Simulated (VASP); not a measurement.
# CsH (zincblende type) (F-43m) in VASP: notebook

CsH (zincblende type) is run at these levels: PBE; tasks: single point, relaxation of cell and atoms.

All numbers are computed with VASP 6.6.1; they aren't measurements. Logs are shortened: lines on timing, memory, paths and dates and some standing lists are left out, and cuts for length are marked.

### Step 1. The cell of the first run

It takes space group F-43m (No. 216, cubic). The conventional cell has a = 7.000 Å, b = 7.000 Å, c = 7.000 Å, α = 90.00°, β = 90.00°, γ = 90.00°. Within 4.0 Å of Cs (site symmetry -43m) lie 4 H at 3.03 Å. H (site symmetry -43m) has 4 Cs at 3.03 Å within 4.0 Å.

### Step 2. Single point, PBE

Contents of INCAR:

```
ALGO = Normal
EDIFF = 1E-6
ENCUT = 520
GGA = PE
ISIF = 2
ISMEAR = -1
LASPH = True
LCHARG = True
LELF = True
LREAL = False
LVHAR = True
LWAVE = False
NBANDS = 12
NELM = 60
PREC = Accurate
SIGMA = 0.05
```

Contents of KPOINTS:

```
k-points
0
Gamma
  11 11 11
```

Contents of POSCAR:

```
CsH
1.0
    0.0000000000      3.4997807864      3.4997807864
    3.4997807864      0.0000000000      3.4997807864
    3.4997807864      3.4997807864      0.0000000000
Cs H
1 1
Direct
    0.0000000000      0.0000000000      0.0000000000
    0.2500000000      0.2500000000      0.2500000000
```

Potentials or basis: VASP PAW PBE potentials, release 64 (Cs_sv, H).

Started as:

```sh
> cat potpaw_PBE.64/Cs_sv/POTCAR potpaw_PBE.64/H/POTCAR > POTCAR
> mpirun -np 1 vasp_std > vasp.out
```

OUTCAR:

```text
EDIFF = 1E-6
   ENCUT = 520
   GGA = PE
   ISIF = 2
   ISMEAR = -1
   LASPH = True
   LREAL = False
   NELM = 60
   PREC = Accurate

 ion  position               nearest neighbor table
   1  0.000  0.000  0.000-
   2  0.250  0.250  0.250-

  LATTYP: Found a face centered cubic cell.
 ALAT       =     6.9995615728

  Lattice vectors:

 A1 = (   0.0000000000,   3.4997807864,   3.4997807864)
 A2 = (   3.4997807864,   0.0000000000,   3.4997807864)
 A3 = (   3.4997807864,   3.4997807864,   0.0000000000)

Analysis of symmetry for initial positions (statically):
=====================================================================
 Subroutine PRICEL returns:
 Original cell was already a primitive cell.

 Routine SETGRP: Setting up the symmetry group for a
 face centered cubic supercell.

 Subroutine GETGRP returns: Found 24 space group operations
 (whereof 24 operations were pure point group operations)
 out of a pool of 48 trial point group operations.

The static configuration has the point symmetry T_d .

Analysis of symmetry for dynamics (positions and initial velocities):
=====================================================================
 Subroutine PRICEL returns:
 Original cell was already a primitive cell.

 Routine SETGRP: Setting up the symmetry group for a
 face centered cubic supercell.

 Subroutine GETGRP returns: Found 24 space group operations
 (whereof 24 operations were pure point group operations)
 out of a pool of 48 trial point group operations.

The dynamic configuration has the point symmetry T_d .

 Subroutine INISYM returns: Found 24 space group operations
 (whereof 24 operations are pure point group operations),
 and found     1 'primitive' translations

----------------------------------------------------------------------------------------

                                     Primitive cell

  volume of cell :      85.7339

  direct lattice vectors                    reciprocal lattice vectors
     0.000000000  3.499780786  3.499780786    -0.142866091  0.142866091  0.142866091
     3.499780786  0.000000000  3.499780786     0.142866091 -0.142866091  0.142866091
     3.499780786  3.499780786  0.000000000     0.142866091  0.142866091 -0.142866091

  length of vectors
     4.949437453  4.949437453  4.949437453     0.247451328  0.247451328  0.247451328

  position of ions in fractional coordinates (direct lattice)
     0.000000000  0.000000000  0.000000000
     0.250000000  0.250000000  0.250000000

  ion indices of the primitive-cell ions
   primitive index   ion index
                 1           1
                 2           2

----------------------------------------------------------------------------------------

 KPOINTS: k-points

Automatic generation of k-mesh.
 Grid dimensions read from file:
 generate k-points for:   11   11   11

 Generating k-lattice:

  Cartesian coordinates                     Fractional coordinates (reciprocal lattice)
    -0.012987826  0.012987826  0.012987826     0.090909091  0.000000000  0.000000000
     0.012987826 -0.012987826  0.012987826     0.000000000  0.090909091  0.000000000
     0.012987826  0.012987826 -0.012987826     0.000000000  0.000000000  0.090909091

  Length of vectors
     0.022495575  0.022495575  0.022495575

  Shift w.r.t. Gamma in fractional coordinates (k-lattice)
     0.000000000  0.000000000  0.000000000

 Subroutine IBZKPT returns following result:
 ===========================================

 Found     56 irreducible k-points:

 Following reciprocal coordinates:
            Coordinates               Weight
  0.000000  0.000000  0.000000      1.000000
  0.090909  0.000000  0.000000      8.000000
  0.181818  0.000000  0.000000      8.000000
  0.272727  0.000000  0.000000      8.000000
  0.363636  0.000000  0.000000      8.000000
  0.454545  0.000000  0.000000      8.000000
[... 16 lines left out ...]
 -0.272727  0.181818  0.000000     24.000000
 -0.181818  0.181818  0.000000     12.000000
 [... further k-points ...]
   k-points           NKPTS =     56   k-points in BZ     NKDIM =     56   number of bands    NBANDS=     12
   number of dos      NEDOS =    301   number of ions     NIONS =      2
   total plane-waves  NPLWV =  64000
   dimension x,y,z NGX =    40 NGY =   40 NGZ =   40
   dimension x,y,z NGXF=    80 NGYF=   80 NGZF=   80
   ions per type =               1   1
   NGX,Y,Z   is equivalent  to a cutoff of  13.44, 13.44, 13.44 a.u.
   NGXF,Y,Z  is equivalent  to a cutoff of  26.87, 26.87, 26.87 a.u.
 SYSTEM =  unknown system
   PREC   = accura    normal or accurate (medium, high low for compatibility)
   ISTART =      0    job   : 0-new  1-cont  2-samecut
   ICHARG =      2    charge: 1-file 2-atom 10-const
   ISPIN  =      1    spin polarized calculation?
   LNONCOLLINEAR =      F non collinear calculations
   LSORBIT =      F    spin-orbit coupling
   LASPH  =      T    aspherical Exc in radial PAW
   ENCUT  =  520.0 eV  38.22 Ry    6.18 a.u.   9.20  9.20  9.20*2*pi/ulx,y,z
   NELM   =     60;   NELMIN=  2; NELMDL= -5     # of ELM steps
   EDIFF  = 0.1E-05   stopping-criterion for ELM
   LREAL  =      F    real-space projection
   EDIFFG = 0.1E-04   stopping-criterion for IOM
   NSW    =      0    number of steps for IOM
   IBRION =     -1    ionic relax: 0-MD 1-quasi-New 2-CG
   NFREE  =      0    steps in history (QN), initial steepest desc. (CG)
   ISIF   =      2    stress and relaxation
   ISYM   =      2    0-nonsym 1-usesym 2-fastsym
   POTIM  = 0.5000    time-step for ionic-motion
   TEBEG  =    0.0;   TEEND  =   0.0 temperature during run
   PSTRESS=    0.0 pullay stress
   NELECT =      10.0000    total number of electrons
   NUPDOWN=      -1.0000    fix difference up-down
   EMIN   =  10.00;   EMAX   =-10.00  energy-range for DOS
   EFERMI =   0.00;   METHOD = LEGACY
   ISMEAR =    -1;   SIGMA  =   0.05  broadening in eV -4-tet -1-fermi 0-gaus
   EFERMI_NEDOS =   21; number of points for ismear=-14 and -15
   IALGO  =     38    algorithm
   IMIX   =      4    mixing-type and parameters
     AMIX     =   0.40;   BMIX     =  1.00
     AMIX_MAG =   1.60;   BMIX_MAG =  1.00
  volume/ion in A,a.u.               =      42.87       289.28
  Fermi-wavevector in a.u.,A,eV,Ry     =   0.799878  1.511551  8.705083  0.639806
  Thomas-Fermi vector in A             =   1.907067
   LORBIT       =      0    0 simple, 1 ext, 2 COOP (PROOUT), +10 PAW based schemes
   GGA     = PE    functional components
   LHFCALC =     F    Hartree Fock is set to
   AEXX    =    0.0000 exact exchange contribution
   IVDW    =     0    specifies the selected vdW correction
   LEPSILON=     F    determine dielectric tensor
   LRPA    =     F    only Hartree local field effects (RPA)
 non-spin polarized calculation
  energy-cutoff  :      520.00
  volume of cell :       85.73
 maximum number of plane-waves:      2325
 NGX is ok and might be reduce to    40
   NGX = 19   NGY = 19   NGZ = 19

 number of electron      10.0000000 magnetization

 Free energy of the ion-electron system (eV)
  ---------------------------------------------------
  ext. energy  EPLUGINS =         0.00000000
  ---------------------------------------------------
  free energy    TOTEN  =        -4.44419103 eV

  energy without entropy =       -4.44419103  energy(sigma->0) =       -4.44419103

 E-fermi :   0.1036     XC(G=0):  -6.0391

 val. band max:       -1.0162320707   @ k =  -0.2727   0.4545   0.1818
 cond. band min:       1.8706924411   @ k =   0.4545   0.4545   0.0000
 fundamental gap:      2.8869245118
 Fermi energy:         0.1036054793

 k-point     1 :       0.0000    0.0000    0.0000
  band No.  band energies     occupation
      1     -22.1382      2.00000
      2      -8.8135      2.00000
      3      -8.8135      2.00000
      4      -8.8135      2.00000
      5      -2.0610      2.00000
      6       3.1964      0.00000
      7       4.0663      0.00000
      8       4.0663      0.00000
      9       4.0663      0.00000
     10       5.6118      0.00000
     11       5.6118      0.00000
     12       8.9888      0.00000

 k-point     2 :       0.0909    0.0000    0.0000
  band No.  band energies     occupation
      1     -22.1363      2.00000
      2      -8.8472      2.00000
      3      -8.8173      2.00000
      4      -8.8173      2.00000
      5      -1.9855      2.00000
      6       2.8723      0.00000
      7       4.1231      0.00000
      8       4.1231      0.00000
      9       4.5062      0.00000
     10       5.5150      0.00000
     11       5.5150      0.00000
     12       8.5264      0.00000

 k-point     3 :       0.1818    0.0000    0.0000
  band No.  band energies     occupation
      1     -22.1309      2.00000
      2      -8.9349      2.00000
      3      -8.8274      2.00000
      4      -8.8274      2.00000
      5      -1.7916      2.00000
      6       2.4964      0.00000
      7       4.2296      0.00000
      8       4.2296      0.00000
      9       5.1493      0.00000
     10       5.3945      0.00000
     11       5.3945      0.00000
     12       8.1214      0.00000
[... 286 lines left out ...]
 k-point    23 :      -0.2727    0.1818    0.0000
  band No.  band energies     occupation
      1     -22.1156      2.00000
      2      -9.0980      2.00000
      3      -8.9342      2.00000
      4      -8.8524      2.00000
      5      -1.3023      2.00000
      6       2.4068      0.00000
      7       3.5378      0.00000
      8       4.4821      0.00000
      9       5.2227      0.00000
     10       6.3357      0.00000
     11       6.8093      0.00000
     12       7.6131      0.00000

 k-point    24 :      -0.1818    0.1818    0.0000
  band No.  band energies     occupation
      1     -22.1216      2.00000
      2      -9.0356      2.00000
      3      -8.8998      2.00000
      4      -8.8371      2.00000
      5      -1.4750      2.00000
      6       2.2977      0.00000
      7       3.8578      0.00000
      8       4.5997      0.00000
      9       4.8240      0.00000
     10       5.9046      0.00000
     11       6.3949      0.00000
     12       8.3561      0.00000

 [... further k-points ...]
[... 5 lines left out ...]
  --------------------------------------------------------------------------------------
  -------------------------------------------------------------------------------------
  Total       -0.0024283     -0.0024283     -0.0024283      0.0000000     -0.0000000      0.0000000
  in kB       -0.0453798     -0.0453798     -0.0453798      0.0000000     -0.0000000      0.0000000
  external PRESSURE =      -0.0453798 kB  Pullay stress =       0.0000000 kB

 VOLUME and BASIS-vectors are now :
 -----------------------------------------------------------------------------
  energy-cutoff  :      520.00
  volume of cell :       85.73
      direct lattice vectors                 reciprocal lattice vectors
     0.000000000  3.499780786  3.499780786    -0.142866091  0.142866091  0.142866091
     3.499780786  0.000000000  3.499780786     0.142866091 -0.142866091  0.142866091
     3.499780786  3.499780786  0.000000000     0.142866091  0.142866091 -0.142866091

 POSITION                                       TOTAL-FORCE (eV/Angst)
 -----------------------------------------------------------------------------------
      0.00000      0.00000      0.00000         0.000000      0.000000     -0.000000
      1.74989      1.74989      1.74989        -0.000000     -0.000000      0.000000
 -----------------------------------------------------------------------------------
    total drift:                                0.000000      0.000000      0.000000

  FREE ENERGIE OF THE ION-ELECTRON SYSTEM (eV)
  ---------------------------------------------------
  free  energy   TOTEN  =        -4.4441910338 eV

  energy  without entropy=       -4.4441910337  energy(sigma->0) =       -4.44419103
```

It used 180 s of CPU time on 1 thread of AMD EPYC 7R13 Processor (Zen 3) (shared host).

What came out:

```yaml
Free_energy: -4.4442 eV
Pressure: 0.0 GPa
Band_gap_on_the_k_mesh: 2.89 eV, indirect (least direct gap 2.93 eV)
```

Caveat: spin-orbit coupling is left out, which moves the levels of the heavy elements. A k mesh can miss the band edges.

### Step 3. Relaxation of cell and atoms, PBE

This run uses another cell than the first one, of 22.88 Å³/atom, 0.534 times its volume.

Contents of INCAR:

```
SYSTEM = CsH
PREC = Accurate ; ENCUT = 600
EDIFF = 1E-6 ; ISMEAR = -1
SIGMA = 0.05 ; LREAL = .FALSE.
LASPH = .TRUE. ; NELM = 100
ALGO = Normal ; ISIF = 3
LWAVE = .FALSE. ; LCHARG = .FALSE.
GGA = PE ; IBRION = 2
NSW = 100 ; EDIFFG = -0.005
```

Contents of KPOINTS:

```
Automatic mesh
0
G
  11 11 11
  0 0 0
```

Contents of POSCAR:

```
CsH
1.0
    0.0000000000      2.8389336554      2.8389336554
    2.8389336554      0.0000000000      2.8389336554
    2.8389336554      2.8389336554      0.0000000000
Cs H
1 1
Direct
    0.0000000000      0.0000000000      0.0000000000
    0.2500000000      0.2500000000      0.2500000000
```

Potentials or basis: VASP PAW PBE potentials, release 64 (Cs_sv, H).

Started as:

```sh
> cat potpaw_PBE.64/Cs_sv/POTCAR potpaw_PBE.64/H/POTCAR > POTCAR
> mpirun -np 1 vasp_std > vasp.out
```

It used 160 s of CPU time on 1 thread of AMD EPYC 7R13 Processor (Zen 3), with other jobs on the host.

The run converged. Its results:

| Item | Value |
| --- | --- |
| Free energy | -4.4290 eV |
| Relaxed volume | 42.31 Å³/atom |
| Relaxed cell | a = 4.928 Å, b = 4.928 Å, c = 4.928 Å, α = 60.00°, β = 60.00°, γ = 60.00° |
| Space group after relaxing (to 0.05 Å) | F-43m (No. 216) |
| Energy gained by relaxing | 461.1 meV/atom |
| Ionic steps | 5 |
| Pressure after relaxing | 0.0 GPa |
| Band gap on the k mesh | 2.88 eV, indirect (least direct gap 2.92 eV) |

The path:
```csv
step,energy change (eV),largest force (eV/Å),pressure (GPa),volume (Å³)
1,0.0000,0.0000,11.84,45.76
2,-0.6034,0.0000,5.01,57.90
3,-0.8885,0.0000,1.14,74.35
4,-0.9200,0.0000,0.25,81.96
5,-0.9221,0.0000,0.01,84.61
```

Final structure:
```cif
data_structure
_symmetry_space_group_name_H-M 'P 1'
_symmetry_Int_Tables_number 1
_cell_length_a 4.9278
_cell_length_b 4.9278
_cell_length_c 4.9278
_cell_angle_alpha 60.000
_cell_angle_beta 60.000
_cell_angle_gamma 60.000
_cell_volume 84.61
loop_
_atom_site_label
_atom_site_type_symbol
_atom_site_fract_x
_atom_site_fract_y
_atom_site_fract_z
_atom_site_occupancy
Cs1 Cs 0.00000 0.00000 0.00000 1
H1 H 0.25000 0.25000 0.25000 1
```

Levels at points of the mesh, in eV from the valence-band top:
| k point | band 3 | band 4 | band 5 | band 6 | band 7 | band 8 |
| --- | --- | --- | --- | --- | --- | --- |
| (0.00, 0.00, 0.00) | -7.78 | -7.78 | -1.06 | 4.23 | 5.09 | 5.09 |

Caveat: the volume moved by over 15 % at a fixed basis, so the end points are rough; spin-orbit coupling is left out, which moves the levels of the heavy elements.
